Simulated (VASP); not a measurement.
# TiAl14 in VASP: single point with PBE

Aim: the single point of TiAl14 with PBE.

Program: VASP 6.6.1. These are calculated values, not measurements. Logs are shortened: lines on timing, memory, paths and dates and some standing lists are left out, and cuts for length are marked.

## (1) The cell of the first run

The cell holds a slab with vacuum, 15 atoms: a = 4.949 Å, b = 4.949 Å, c = 21.332 Å, α = 90.00°, β = 90.00°, γ = 120.00°.

## (2) Single point, PBE

INCAR reads:

```
SYSTEM = TiAl14
PREC = Accurate
ENCUT = 400
EDIFF = 1E-6
ISMEAR = 1
SIGMA = 0.1
LREAL = .False.
LASPH = .True.
NELM = 120
ALGO = Normal
ISIF = 2
LWAVE = .False.
LCHARG = .False.
LDIPOL = .True.
IDIPOL = 3
DIPOL = 0.5 0.5 0.500
GGA = PE
NBANDS = 40
GGA_COMPAT = .False.
NELMDL = -8
```

KPOINTS reads:

```
regular mesh
0
Gamma
  9 9 1
  0 0 0
```

POSCAR reads:

```
TiAl14
1.0
    4.2859434061      2.4744905793      0.0000000000
   -4.2859434061      2.4744905793      0.0000000000
    0.0000000000      0.0000000000     21.3318960504
Al Ti
14 1
Direct
    0.0000000000      0.0000000000      0.2831115989
    0.3333333333      0.6666666667      0.2853012242
    0.6666666667      0.3333333333      0.2853012242
    0.3318700595      1.0000000000      0.3938614316
    0.6681299405      0.6681299405      0.3938614316
    0.0000000000      0.3318700595      0.3938614316
    0.6733927282      1.0000000000      0.5016565960
    0.0000000000      0.6733927282      0.5016565960
    0.3266072718      0.3266072718      0.5016565960
    0.3333333333      0.6666666667      0.6049216452
    0.6666666667      0.3333333333      0.6049216452
    0.3509876202      1.0000000000      0.7133039525
    0.6490123798      0.6490123798      0.7133039525
    0.0000000000      0.3509876202      0.7133039525
    0.0000000000      0.0000000000      0.6099625855
```

Potentials or basis: VASP PAW PBE potentials, release 64 (Al, Ti_sv).

Started as:

```sh
$ cat potpaw_PBE.64/Al/POTCAR potpaw_PBE.64/Ti_sv/POTCAR > POTCAR
$ mpirun -np 1 vasp_std > vasp.out
```

OUTCAR:

```text
SYSTEM = TiAl14
   PREC = Accurate
   ENCUT = 400
   EDIFF = 1E-6
   ISMEAR = 1
   LREAL = .False.
   LASPH = .True.
   NELM = 120
   ISIF = 2
   GGA = PE
   NELMDL = -8

 ion  position               nearest neighbor table
   1  0.000  0.000  0.283-   2 2.86   3 2.86   3 2.86   2 2.86   3 2.86   2 2.86   4 2.88   6 2.88
                             5 2.88
   2  0.333  0.667  0.285-   4 2.85   6 2.85   5 2.85   3 2.86   3 2.86   3 2.86   1 2.86   1 2.86
                             1 2.86
   3  0.667  0.333  0.285-   6 2.85   4 2.85   5 2.85   2 2.86   2 2.86   2 2.86   1 2.86   1 2.86
                             1 2.86
   4  0.332  0.000  0.394-   9 2.82   8 2.82   6 2.84   5 2.84   2 2.85   3 2.85   7 2.85   5 2.86
                             6 2.86   6 2.86   5 2.86   1 2.88
   5  0.668  0.668  0.394-   7 2.82   8 2.82   4 2.84   6 2.84   2 2.85   3 2.85   9 2.85   6 2.86
                             4 2.86   4 2.86   6 2.86   1 2.88
   6  0.000  0.332  0.394-   9 2.82   7 2.82   4 2.84   5 2.84   3 2.85   2 2.85   8 2.85   5 2.86
                             4 2.86   4 2.86   5 2.86   1 2.88
   7  0.673  0.000  0.502-  11 2.76  10 2.76   8 2.80   9 2.80   5 2.82   6 2.82  15 2.82   4 2.85
                             9 2.89   8 2.89   8 2.89   9 2.89
   8  0.000  0.673  0.502-  10 2.76  11 2.76   7 2.80   9 2.80   5 2.82   4 2.82  15 2.82   6 2.85
                             9 2.89   7 2.89   7 2.89   9 2.89
   9  0.327  0.327  0.502-  10 2.76  11 2.76   8 2.80   7 2.80   4 2.82   6 2.82  15 2.82   5 2.85
                             8 2.89   7 2.89   8 2.89   7 2.89
  10  0.333  0.667  0.605-   8 2.76   7 2.76   9 2.76  12 2.82  14 2.82  13 2.82  11 2.86  11 2.86
                            11 2.86  15 2.86  15 2.86  15 2.86
  11  0.667  0.333  0.605-   7 2.76   8 2.76   9 2.76  14 2.82  12 2.82  13 2.82  10 2.86  10 2.86
                            10 2.86  15 2.86  15 2.86  15 2.86
  12  0.351  0.000  0.713-  13 2.78  13 2.78  14 2.78  14 2.78  15 2.81  10 2.82  11 2.82  14 3.01
                            13 3.01
  13  0.649  0.649  0.713-  12 2.78  14 2.78  12 2.78  14 2.78  15 2.81  11 2.82  10 2.82  14 3.01
                            12 3.01
  14  0.000  0.351  0.713-  13 2.78  13 2.78  12 2.78  12 2.78  15 2.81  11 2.82  10 2.82  12 3.01
                            13 3.01
  15  0.000  0.000  0.610-  12 2.81  14 2.81  13 2.81   8 2.82   7 2.82   9 2.82  11 2.86  10 2.86
                            11 2.86  10 2.86  11 2.86  10 2.86

  LATTYP: Found a hexagonal cell.
 ALAT       =     4.9489811585
 C/A-ratio  =     4.3103611364

  Lattice vectors:

 A1 = (   4.2859434061,   2.4744905793,   0.0000000000)
 A2 = (  -4.2859434061,   2.4744905793,   0.0000000000)
 A3 = (   0.0000000000,   0.0000000000,  21.3318960504)

Analysis of symmetry for initial positions (statically):
=====================================================================
 Subroutine PRICEL returns:
 Original cell was already a primitive cell.

 Routine SETGRP: Setting up the symmetry group for a
 hexagonal supercell.

 Subroutine GETGRP returns: Found  6 space group operations
 (whereof  6 operations were pure point group operations)
 out of a pool of 24 trial point group operations.

The static configuration has the point symmetry C_3v.

Analysis of symmetry for dynamics (positions and initial velocities):
=====================================================================
 Subroutine PRICEL returns:
 Original cell was already a primitive cell.

 Routine SETGRP: Setting up the symmetry group for a
 hexagonal supercell.

 Subroutine GETGRP returns: Found  6 space group operations
 (whereof  6 operations were pure point group operations)
 out of a pool of 24 trial point group operations.

The dynamic configuration has the point symmetry C_3v.

 Subroutine INISYM returns: Found  6 space group operations
 (whereof  6 operations are pure point group operations),
 and found     1 'primitive' translations

----------------------------------------------------------------------------------------

                                     Primitive cell

  volume of cell :     452.4720

  direct lattice vectors                    reciprocal lattice vectors
     4.285943406  2.474490579  0.000000000     0.116660430  0.202061792  0.000000000
    -4.285943406  2.474490579  0.000000000    -0.116660430  0.202061792  0.000000000
     0.000000000  0.000000000 21.331896050     0.000000000  0.000000000  0.046878158

  length of vectors
     4.948981159  4.948981159 21.331896050     0.233320860  0.233320860  0.046878158

  position of ions in fractional coordinates (direct lattice)
     0.000000000  0.000000000  0.283111599
     0.333333333  0.666666667  0.285301224
     0.666666667  0.333333333  0.285301224
     0.331870059  1.000000000  0.393861432
     0.668129941  0.668129941  0.393861432
     1.000000000  0.331870059  0.393861432
     0.673392728  1.000000000  0.501656596
     1.000000000  0.673392728  0.501656596
     0.326607272  0.326607272  0.501656596
     0.333333333  0.666666667  0.604921645
     0.666666667  0.333333333  0.604921645
     0.350987620  1.000000000  0.713303952
     0.649012380  0.649012380  0.713303952
     1.000000000  0.350987620  0.713303952
     0.000000000  0.000000000  0.609962586

  ion indices of the primitive-cell ions
   primitive index   ion index
[... 27 lines left out ...]
     0.012962270  0.022451310  0.000000000     0.111111111 -0.000000000  0.000000000
    -0.012962270  0.022451310  0.000000000    -0.000000000  0.111111111  0.000000000
     0.000000000  0.000000000  0.046878158     0.000000000  0.000000000  1.000000000

  Length of vectors
     0.025924540  0.025924540  0.046878158

  Shift w.r.t. Gamma in fractional coordinates (k-lattice)
     0.000000000  0.000000000  0.000000000

 Subroutine IBZKPT returns following result:
 ===========================================

 Found     12 irreducible k-points:

 Following reciprocal coordinates:
            Coordinates               Weight
  0.000000  0.000000  0.000000      1.000000
  0.111111 -0.000000  0.000000      6.000000
  0.222222  0.000000  0.000000      6.000000
  0.333333  0.000000  0.000000      6.000000
  0.444444  0.000000  0.000000      6.000000
  0.111111  0.111111  0.000000      6.000000
  0.222222  0.111111  0.000000     12.000000
  0.333333  0.111111  0.000000     12.000000
  0.444444  0.111111  0.000000      6.000000
  0.222222  0.222222  0.000000      6.000000
  0.333333  0.222222  0.000000     12.000000
  0.333333  0.333333  0.000000      2.000000
   k-points           NKPTS =     12   k-points in BZ     NKDIM =     12   number of bands    NBANDS=     40
   number of dos      NEDOS =    301   number of ions     NIONS =     15
   total plane-waves  NPLWV = 143360
   dimension x,y,z NGX =    32 NGY =   32 NGZ =  140
   dimension x,y,z NGXF=    64 NGYF=   64 NGZF=  280
   ions per type =              14   1
   NGX,Y,Z   is equivalent  to a cutoff of  10.75, 10.75, 10.91 a.u.
   NGXF,Y,Z  is equivalent  to a cutoff of  21.50, 21.50, 21.82 a.u.
 SYSTEM =  TiAl14
   PREC   = accura    normal or accurate (medium, high low for compatibility)
   ISTART =      0    job   : 0-new  1-cont  2-samecut
   ICHARG =      2    charge: 1-file 2-atom 10-const
   ISPIN  =      1    spin polarized calculation?
   LNONCOLLINEAR =      F non collinear calculations
   LSORBIT =      F    spin-orbit coupling
   LASPH  =      T    aspherical Exc in radial PAW
   ENCUT  =  400.0 eV  29.40 Ry    5.42 a.u.   8.07  8.07 34.79*2*pi/ulx,y,z
   NELM   =    120;   NELMIN=  2; NELMDL= -8     # of ELM steps
   EDIFF  = 0.1E-05   stopping-criterion for ELM
   LREAL  =      F    real-space projection
   EDIFFG = 0.1E-04   stopping-criterion for IOM
   NSW    =      0    number of steps for IOM
   IBRION =     -1    ionic relax: 0-MD 1-quasi-New 2-CG
   NFREE  =      0    steps in history (QN), initial steepest desc. (CG)
   ISIF   =      2    stress and relaxation
   ISYM   =      2    0-nonsym 1-usesym 2-fastsym
   POTIM  = 0.5000    time-step for ionic-motion
   TEBEG  =    0.0;   TEEND  =   0.0 temperature during run
   PSTRESS=    0.0 pullay stress
   NELECT =      54.0000    total number of electrons
   NUPDOWN=      -1.0000    fix difference up-down
   EMIN   =  10.00;   EMAX   =-10.00  energy-range for DOS
   EFERMI =   0.00;   METHOD = LEGACY
   ISMEAR =     1;   SIGMA  =   0.10  broadening in eV -4-tet -1-fermi 0-gaus
   EFERMI_NEDOS =   21; number of points for ismear=-14 and -15
   IALGO  =     38    algorithm
   IMIX   =      4    mixing-type and parameters
     AMIX     =   0.40;   BMIX     =  1.00
     AMIX_MAG =   1.60;   BMIX_MAG =  1.00
  volume/ion in A,a.u.               =      30.16       203.56
  Fermi-wavevector in a.u.,A,eV,Ry     =   0.806013  1.523144  8.839125  0.649657
  Thomas-Fermi vector in A             =   1.914366
   LORBIT       =      0    0 simple, 1 ext, 2 COOP (PROOUT), +10 PAW based schemes
   GGA     = PE    functional components
   LHFCALC =     F    Hartree Fock is set to
   AEXX    =    0.0000 exact exchange contribution
   IVDW    =     0    specifies the selected vdW correction
   LEPSILON=     F    determine dielectric tensor
   LRPA    =     F    only Hartree local field effects (RPA)
 non-spin polarized calculation
 Methfessel and Paxton  Order N= 1 SIGMA  =   0.10
  energy-cutoff  :      400.00
  volume of cell :      452.47
 maximum number of plane-waves:      8248
   NGX = 17   NGY = 17   NGZ = 69

 dipolmoment           0.000000      0.000000      0.001623 electrons x Angstroem

 number of electron      53.9999995 magnetization

 dipolmoment           0.000000      0.000000     -0.007013 electrons x Angstroem

 Free energy of the ion-electron system (eV)
  ---------------------------------------------------
  ext. energy  EPLUGINS =         0.00000000
  ---------------------------------------------------
  free energy    TOTEN  =       -58.84234168 eV

  energy without entropy =      -58.84355490  energy(sigma->0) =      -58.84274608

 E-fermi :   2.6107     XC(G=0):  -6.4353

 val. band max:        2.5958348826   @ k =   0.3333   0.2222   0.0000
 cond. band min:       2.6218662524   @ k =   0.2222   0.2222   0.0000
 fundamental gap:      0.0260313698
 Fermi energy:         2.6107362506

 k-point     1 :       0.0000    0.0000    0.0000
  band No.  band energies     occupation
      1     -53.9423      2.00000
      2     -30.3489      2.00000
      3     -30.1886      2.00000
      4     -30.1886      2.00000
      5      -8.1249      2.00000
      6      -7.2390      2.00000
[... 493 lines left out ...]
     38       5.4633      0.00000
     39       5.4633      0.00000
 [bands above 39 left out]

------------------------ aborting loop because EDIFF is reached ----------------------------------------

 vacuum level on the upper side and lower side of the slab       (xc-potential included)        -0.352        -0.290

  FORCE on cell =-STRESS in cart. coord.  units (eV):
  Direction    XX          YY          ZZ          XY          YZ          ZX
  --------------------------------------------------------------------------------------
  -------------------------------------------------------------------------------------
  Total       -1.0904265     -1.0904265     -0.1475267      0.0000000      0.0000000     -0.0000000
  in kB       -3.8611377     -3.8611377     -0.5223836      0.0000000      0.0000000     -0.0000000
  external PRESSURE =      -2.7482197 kB  Pullay stress =       0.0000000 kB

 VOLUME and BASIS-vectors are now :
 -----------------------------------------------------------------------------
  energy-cutoff  :      400.00
  volume of cell :      452.47
      direct lattice vectors                 reciprocal lattice vectors
     4.285943406  2.474490579  0.000000000     0.116660430  0.202061792  0.000000000
    -4.285943406  2.474490579  0.000000000    -0.116660430  0.202061792  0.000000000
     0.000000000  0.000000000 21.331896050     0.000000000  0.000000000  0.046878158

 POSITION                                       TOTAL-FORCE (eV/Angst)
 -----------------------------------------------------------------------------------
      0.00000      0.00000      6.03931        -0.000000      0.000000      0.002179
     -1.42865      2.47449      6.08602        -0.000000      0.000000      0.002113
      1.42865      2.47449      6.08602        -0.000000      0.000000      0.002113
      1.42238      0.82121      8.40181         0.000323      0.000187     -0.000782
      0.00000      3.30656      8.40181        -0.000000     -0.000373     -0.000782
     -1.42238      0.82121      8.40181        -0.000323      0.000187     -0.000782
      2.88612      1.66630     10.70129        -0.002605     -0.001504     -0.002745
     -2.88612      1.66630     10.70129         0.002605     -0.001504     -0.002745
      0.00000      1.61637     10.70129        -0.000000      0.003008     -0.002745
     -1.42865      2.47449     12.90413        -0.000000      0.000000     -0.000122
      1.42865      2.47449     12.90413        -0.000000      0.000000     -0.000122
      1.50431      0.86852     15.21613         0.002077      0.001199     -0.000536
      0.00000      3.21195     15.21613        -0.000000     -0.002398     -0.000536
     -1.50431      0.86852     15.21613        -0.002077      0.001199     -0.000536
      0.00000      0.00000     13.01166        -0.000000      0.000000      0.006027
 -----------------------------------------------------------------------------------
    total drift:                                0.000000     -0.000000     -0.000651

  FREE ENERGIE OF THE ION-ELECTRON SYSTEM (eV)
  ---------------------------------------------------
  free  energy   TOTEN  =       -58.8423416755 eV

  energy  without entropy=      -58.8435549005  energy(sigma->0) =      -58.84274608

 vacuum level on the upper side and lower side of the slab         6.252         6.320
```

Run time: 4.2 min. Hardware: 1 thread of Intel Xeon 8481C, shared host; peak memory 0.43 GiB.

Results:

- Free energy: -58.8423 eV
- Largest force: 0.006 eV/Å
- Band gap on the k mesh: zero (bands 27 and 28 overlap by 1.36 eV)

Forces in eV/Å, atoms in the order of the input:
```
Al   0.000  0.000  0.002
Al   0.000  0.000  0.002
Al   0.000  0.000  0.002
Al   0.000  0.000 -0.001
Al   0.000  0.000 -0.001
Al   0.000  0.000 -0.001
Al  -0.003 -0.002 -0.003
Al   0.003 -0.002 -0.003
Al   0.000  0.003 -0.003
Al   0.000  0.000  0.000
Al   0.000  0.000  0.000
Al   0.002  0.001 -0.001
Al   0.000 -0.002 -0.001
Al  -0.002  0.001 -0.001
Ti   0.000  0.000  0.006
```

The gap in the log of VASP goes by the Fermi energy; the results here count the filled bands.